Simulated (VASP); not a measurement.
# Cr (P6_3/mmc) in VASP: further runs

Aim: see how the results for Cr move with the level of theory and the settings. Levels: PBE, LDA. Tasks: single point.

Program: VASP 6.6.1. These are calculated values, not measurements. Logs are shortened: lines on timing, memory, paths and dates and some standing lists are left out, and cuts for length are marked.

### Step 1. The cell of the first run

The structure is hexagonal, space group P6_3/mmc (No. 194). The conventional cell has a = 2.714 Å, b = 2.714 Å, c = 4.410 Å, α = 90.00°, β = 90.00°, γ = 120.00°. Within 3.6 Å of Cr (site symmetry -6m2) lie 12 Cr at 2.71 Å.

This isn't the form of Cr at room conditions, which is bcc.

### Step 2. Single point, PBE, collinear spin, ferromagnetic start

File INCAR:

```
SYSTEM = Cr
ALGO = Normal
EDIFF = 1E-6
ENCUT = 700
GGA = PE
GGA_COMPAT = .FALSE.
ISIF = 2
ISMEAR = 0
ISPIN = 2
LASPH = .TRUE.
LCHARG = .FALSE.
LMAXMIX = 4
LORBIT = 11
LREAL = .FALSE.
LWAVE = .FALSE.
MAGMOM = 3 3
NBANDS = 25
NELM = 200
PREC = Accurate
SIGMA = 0.1
```

File KPOINTS:

```
k-points
0
G
  9 9 5
  0 0 0
```

File POSCAR:

```
Cr
1.0
    2.7140000000      0.0000000000      0.0000000000
   -1.3570000000      2.3503929459      0.0000000000
    0.0000000000      0.0000000000      4.4100000000
Cr
2
Direct
    0.6666666667      0.3333333333      0.7500000000
    0.3333333333      0.6666666667      0.2500000000
```

Potentials or basis: VASP PAW PBE potentials, release 64 (Cr_sv).

Run with:

```bash
$ cat potpaw_PBE.64/Cr_sv/POTCAR > POTCAR
$ mpirun -np 1 vasp_std > vasp.out
```

OUTCAR:

```text
SYSTEM = Cr
   EDIFF = 1E-6
   ENCUT = 700
   GGA = PE
   ISIF = 2
   ISMEAR = 0
   ISPIN = 2
   LASPH = .TRUE.
   LORBIT = 11
   LREAL = .FALSE.
   NELM = 200
   PREC = Accurate

 ion  position               nearest neighbor table
   1  0.667  0.333  0.750-   2 2.71   2 2.71   2 2.71   2 2.71   2 2.71   2 2.71
   2  0.333  0.667  0.250-   1 2.71   1 2.71   1 2.71   1 2.71   1 2.71   1 2.71

  LATTYP: Found a hexagonal cell.
 ALAT       =     2.7140000000
 C/A-ratio  =     1.6249078850

  Lattice vectors:

 A1 = (   2.7140000000,   0.0000000000,   0.0000000000)
 A2 = (  -1.3570000000,   2.3503929459,   0.0000000000)
 A3 = (   0.0000000000,   0.0000000000,   4.4100000000)

Analysis of symmetry for initial positions (statically):
=====================================================================
 Subroutine PRICEL returns:
 Original cell was already a primitive cell.

 Routine SETGRP: Setting up the symmetry group for a
 hexagonal supercell.

 Subroutine GETGRP returns: Found 24 space group operations
 (whereof 12 operations were pure point group operations)
 out of a pool of 24 trial point group operations.

The static configuration has the point symmetry D_3d.
 The point group associated with its full space group is D_6h.

Analysis of symmetry for dynamics (positions and initial velocities):
=====================================================================
 Subroutine PRICEL returns:
 Original cell was already a primitive cell.

 Routine SETGRP: Setting up the symmetry group for a
 hexagonal supercell.

 Subroutine GETGRP returns: Found 24 space group operations
 (whereof 12 operations were pure point group operations)
 out of a pool of 24 trial point group operations.

The dynamic configuration has the point symmetry D_3d.
 The point group associated with its full space group is D_6h.

Analysis of structural, dynamic, and magnetic symmetry:
=====================================================================
 Subroutine PRICEL returns:
 Original cell was already a primitive cell.

 Routine SETGRP: Setting up the symmetry group for a
 hexagonal supercell.

 Subroutine GETGRP returns: Found 24 space group operations
 (whereof 12 operations were pure point group operations)
 out of a pool of 24 trial point group operations.

The overall configuration has the point symmetry D_3d.
 The point group associated with its full space group is D_6h.

 Subroutine INISYM returns: Found 24 space group operations
 (whereof 12 operations are pure point group operations),
 and found     1 'primitive' translations

----------------------------------------------------------------------------------------

                                     Primitive cell

  volume of cell :      28.1312

  direct lattice vectors                    reciprocal lattice vectors
     2.714000000  0.000000000  0.000000000     0.368459838  0.212730387  0.000000000
    -1.357000000  2.350392946  0.000000000     0.000000000  0.425460773  0.000000000
     0.000000000  0.000000000  4.410000000     0.000000000  0.000000000  0.226757370

  length of vectors
     2.714000000  2.714000000  4.410000000     0.425460773  0.425460773  0.226757370

  position of ions in fractional coordinates (direct lattice)
     0.666666667  0.333333333  0.750000000
     0.333333333  0.666666667  0.250000000

  ion indices of the primitive-cell ions
   primitive index   ion index
                 1           1
                 2           2

----------------------------------------------------------------------------------------

 KPOINTS: k-points

Automatic generation of k-mesh.
 Grid dimensions read from file:
 generate k-points for:    9    9    5

 Generating k-lattice:

  Cartesian coordinates                     Fractional coordinates (reciprocal lattice)
     0.040939982  0.023636710  0.000000000     0.111111111  0.000000000  0.000000000
     0.000000000  0.047273419  0.000000000     0.000000000  0.111111111  0.000000000
     0.000000000  0.000000000  0.045351474     0.000000000  0.000000000  0.200000000

  Length of vectors
     0.047273419  0.047273419  0.045351474

  Shift w.r.t. Gamma in fractional coordinates (k-lattice)
     0.000000000  0.000000000  0.000000000

 Subroutine IBZKPT returns following result:
 ===========================================

 Found     36 irreducible k-points:

 Following reciprocal coordinates:
            Coordinates               Weight
  0.000000  0.000000  0.000000      1.000000
  0.111111 -0.000000  0.000000      6.000000
  0.222222 -0.000000  0.000000      6.000000
  0.333333 -0.000000  0.000000      6.000000
  0.444444 -0.000000  0.000000      6.000000
  0.111111  0.111111  0.000000      6.000000
[... 16 lines left out ...]
  0.333333  0.222222  0.200000     24.000000
  0.333333  0.333333  0.200000      4.000000
 [... further k-points ...]
   k-points           NKPTS =     36   k-points in BZ     NKDIM =     36   number of bands    NBANDS=     25
   number of dos      NEDOS =    301   number of ions     NIONS =      2
   total plane-waves  NPLWV =  23040
   dimension x,y,z NGX =    24 NGY =   24 NGZ =   40
   dimension x,y,z NGXF=    48 NGYF=   48 NGZF=   80
   ions per type =               2
   NGX,Y,Z   is equivalent  to a cutoff of  14.70, 14.70, 15.08 a.u.
   NGXF,Y,Z  is equivalent  to a cutoff of  29.40, 29.40, 30.16 a.u.
 SYSTEM =  Cr
   PREC   = accura    normal or accurate (medium, high low for compatibility)
   ISTART =      0    job   : 0-new  1-cont  2-samecut
   ICHARG =      2    charge: 1-file 2-atom 10-const
   ISPIN  =      2    spin polarized calculation?
   LNONCOLLINEAR =      F non collinear calculations
   LSORBIT =      F    spin-orbit coupling
   LASPH  =      T    aspherical Exc in radial PAW
   ENCUT  =  700.0 eV  51.45 Ry    7.17 a.u.   5.85  5.85  9.51*2*pi/ulx,y,z
   NELM   =    200;   NELMIN=  2; NELMDL= -5     # of ELM steps
   EDIFF  = 0.1E-05   stopping-criterion for ELM
   LREAL  =      F    real-space projection
   EDIFFG = 0.1E-04   stopping-criterion for IOM
   NSW    =      0    number of steps for IOM
   IBRION =     -1    ionic relax: 0-MD 1-quasi-New 2-CG
   NFREE  =      0    steps in history (QN), initial steepest desc. (CG)
   ISIF   =      2    stress and relaxation
   ISYM   =      2    0-nonsym 1-usesym 2-fastsym
   POTIM  = 0.5000    time-step for ionic-motion
   TEBEG  =    0.0;   TEEND  =   0.0 temperature during run
   PSTRESS=    0.0 pullay stress
   NELECT =      28.0000    total number of electrons
   NUPDOWN=      -1.0000    fix difference up-down
   EMIN   =  10.00;   EMAX   =-10.00  energy-range for DOS
   EFERMI =   0.00;   METHOD = LEGACY
   ISMEAR =     0;   SIGMA  =   0.10  broadening in eV -4-tet -1-fermi 0-gaus
   EFERMI_NEDOS =   21; number of points for ismear=-14 and -15
   IALGO  =     38    algorithm
   IMIX   =      4    mixing-type and parameters
     AMIX     =   0.40;   BMIX     =  1.00
     AMIX_MAG =   1.60;   BMIX_MAG =  1.00
  volume/ion in A,a.u.               =      14.07        94.92
  Fermi-wavevector in a.u.,A,eV,Ry     =   1.634549  3.088849 36.351359  2.671750
  Thomas-Fermi vector in A             =   2.726169
   LORBIT       =     11    0 simple, 1 ext, 2 COOP (PROOUT), +10 PAW based schemes
   GGA     = PE    functional components
   LHFCALC =     F    Hartree Fock is set to
   AEXX    =    0.0000 exact exchange contribution
   IVDW    =     0    specifies the selected vdW correction
   LEPSILON=     F    determine dielectric tensor
   LRPA    =     F    only Hartree local field effects (RPA)
 spin polarized calculation
 Gauss-broadening in eV      SIGMA  =   0.10
  energy-cutoff  :      700.00
  volume of cell :       28.13
 maximum number of plane-waves:      1196
 NGX is ok and might be reduce to    24

 number of electron      27.9999988 magnetization       1.7242672

 Free energy of the ion-electron system (eV)
  ---------------------------------------------------
  ext. energy  EPLUGINS =         0.00000000
  ---------------------------------------------------
  free energy    TOTEN  =       -17.88016957 eV

  energy without entropy =      -17.85815971  energy(sigma->0) =      -17.86916464

 E-fermi :  10.7709     XC(G=0): -12.5959

 val. band max:       10.7698387877   @ k =   0.2222  -0.0000   0.4000
 cond. band min:      10.7848784252   @ k =   0.0000   0.0000   0.2000
 fundamental gap:      0.0150396375
 Fermi energy:        10.7709211818

 spin component 1

 k-point     1 :       0.0000    0.0000    0.0000
  band No.  band energies     occupation
      1     -61.1647      1.00000
      2     -61.0766      1.00000
      3     -32.6125      1.00000
      4     -32.2843      1.00000
      5     -32.2843      1.00000
      6     -32.2178      1.00000
[... 17 lines left out ...]
     24      31.3830      0.00000
     25      32.4226      0.00000
[... 621 lines left out ...]
      3     -32.5602      1.00000
      4     -32.5328      1.00000
      5     -32.5328      1.00000
      6     -32.4421      1.00000
[... 17 lines left out ...]
     24      21.7222      0.00000
     25      26.1353      0.00000

 [... further k-points ...]

 spin component 2

 k-point     1 :       0.0000    0.0000    0.0000
  band No.  band energies     occupation
      1     -60.3418      1.00000
      2     -60.2518      1.00000
      3     -31.8677      1.00000
      4     -31.4423      1.00000
      5     -31.4423      1.00000
      6     -31.3747      1.00000
[... 17 lines left out ...]
     24      31.5856      0.00000
     25      32.8923      0.00000
[... 621 lines left out ...]
      3     -31.7244      1.00000
      4     -31.7128      1.00000
      5     -31.7128      1.00000
      6     -31.6033      1.00000
[... 17 lines left out ...]
     24      22.2032      0.00000
     25      26.4805      0.00000

 [... further k-points ...]

------------------------ aborting loop because EDIFF is reached ----------------------------------------

  FORCE on cell =-STRESS in cart. coord.  units (eV):
  Direction    XX          YY          ZZ          XY          YZ          ZX
  --------------------------------------------------------------------------------------
  -------------------------------------------------------------------------------------
  Total       -4.8736622     -4.8736622     -3.9590700     -0.0000000      0.0000000      0.0000000
  in kB     -277.5729247   -277.5729247   -225.4835444     -0.0000000      0.0000000      0.0000000
  external PRESSURE =    -260.2097979 kB  Pullay stress =       0.0000000 kB

 VOLUME and BASIS-vectors are now :
 -----------------------------------------------------------------------------
  energy-cutoff  :      700.00
  volume of cell :       28.13
      direct lattice vectors                 reciprocal lattice vectors
     2.714000000  0.000000000  0.000000000     0.368459838  0.212730387  0.000000000
    -1.357000000  2.350392946  0.000000000     0.000000000  0.425460773  0.000000000
     0.000000000  0.000000000  4.410000000     0.000000000  0.000000000  0.226757370

 POSITION                                       TOTAL-FORCE (eV/Angst)
 -----------------------------------------------------------------------------------
      1.35700      0.78346      3.30750         0.000000      0.000000      0.000000
     -0.00000      1.56693      1.10250        -0.000000     -0.000000      0.000000
 -----------------------------------------------------------------------------------
    total drift:                               -0.000000      0.000000     -0.000000

  FREE ENERGIE OF THE ION-ELECTRON SYSTEM (eV)
  ---------------------------------------------------
  free  energy   TOTEN  =       -17.8801695739 eV

  energy  without entropy=      -17.8581597056  energy(sigma->0) =      -17.86916464

 total charge

# of ion       s       p       d       tot
------------------------------------------
    1        2.168   5.991   3.508  11.667
    2        2.168   5.991   3.508  11.667
--------------------------------------------------
tot          4.336  11.982   7.016  23.333

 magnetization (x)

# of ion       s       p       d       tot
------------------------------------------
    1        0.002   0.007   0.721   0.731
    2        0.002   0.007   0.721   0.731
--------------------------------------------------
tot          0.003   0.015   1.443   1.461
```

Run time: 43 s. Hardware: 1 thread of Intel Xeon 6975P-C (Granite Rapids), shared host; peak memory 0.2 GiB.

Results:

* Free energy: -17.8802 eV
* Pressure: -26.0 GPa
* Net moment: 1.72 μB per cell
* Site moments: Cr +0.73 μB
* Valence electrons inside the program's atomic spheres: Cr 11.67

Caveat: the stress differs along the axes, from -28 to -23 GPa.

### Step 3. Single point, LDA, collinear spin, ferromagnetic start (13.22 Å³/atom)

This run uses another cell than the first one, of 13.22 Å³/atom.

File INCAR:

```
PREC     = Accurate       # precision mode
ENCUT    = 520            # plane-wave cutoff, eV
EDIFF    = 1E-6           # SCF threshold, eV
ISMEAR   = -1             # smearing method
SIGMA    = 0.05           # smearing width, eV
LREAL    = False          # projectors in reciprocal space
LASPH    = True           # aspherical terms in the spheres
NELM     = 150            # most SCF steps
ALGO     = Normal         # electronic algorithm
ISIF     = 2              # what is computed and relaxed
LWAVE    = False          # write WAVECAR
LCHARG   = True           # write CHGCAR
ISPIN    = 2              # spin polarisation
MAGMOM   = 3 3            # initial moments
LORBIT   = 11             # projections on sites
LMAXMIX  = 4              # l up to which the mixer works
GGA      = CA             # functional
LELF     = True           # ELF
LVHAR    = True         
NBANDS   = 23             # bands
```

File KPOINTS:

```
regular mesh
0
Gamma
  11 11 6
```

File POSCAR:

```
Cr
1.0
    2.6585966991      0.0000000000      0.0000000000
   -1.3292983495      2.3024122798      0.0000000000
    0.0000000000      0.0000000000      4.3199747394
Cr
2
Direct
    0.6666666667      0.3333333333      0.7500000000
    0.3333333333      0.6666666667      0.2500000000
```

Potentials or basis: VASP PAW LDA potentials, release 64 (Cr_pv).

Run with:

```bash
$ cat potpaw_LDA.64/Cr_pv/POTCAR > POTCAR
$ mpirun -np 1 vasp_std > vasp.out
```

Wall time 94 s (1 thread of Intel Xeon Platinum 8375C at 2.90GHz (Ice Lake), shared host); peak memory 0.17 GiB.

Results (log left out):

```yaml
Free_energy: -19.8464 eV
Pressure: -32.8 GPa
Band_gap_on_the_k_mesh: zero (filled and empty bands overlap)
Net_moment: 0.00 μB per cell
Valence_electrons_inside_the_program's_atomic_spheres: Cr 10.83
```

Stress tensor (GPa, compression positive):
```
-36.11   0.00   0.00
  0.00 -36.11   0.00
  0.00   0.00 -26.34
```

Levels at points of the mesh, in eV from the Fermi level:
Spin up:
| k point | band 8 | band 9 | band 10 | band 11 | band 12 | band 13 | band 14 | band 15 | band 16 | band 17 |
| --- | --- | --- | --- | --- | --- | --- | --- | --- | --- | --- |
| (0.00, 0.00, 0.00) | -3.53 | -0.36 | -0.34 | -0.34 | 0.07 | 0.07 | 0.56 | 0.56 | 0.74 | 1.94 |
| (0.00, 0.00, 0.50) | -5.08 | -0.91 | -0.91 | -0.41 | -0.41 | -0.41 | -0.41 | 1.56 | 1.56 | 1.56 |
Spin down:
```csv
k point,band 9,band 10,band 11,band 12,band 13,band 14,band 15,band 16
"(0.00, 0.00, 0.00)",-0.36,-0.34,-0.34,0.07,0.07,0.56,0.56,0.73
"(0.00, 0.00, 0.50)",-0.91,-0.91,-0.41,-0.41,-0.41,-0.41,1.56,1.56
```

Caveat: the stress differs along the axes, from -36 to -26 GPa; an empty level that is flat over the whole mesh can mark a ghost state of the potentials, or a narrow d or f band; the moments typed at the start vanished in this run.
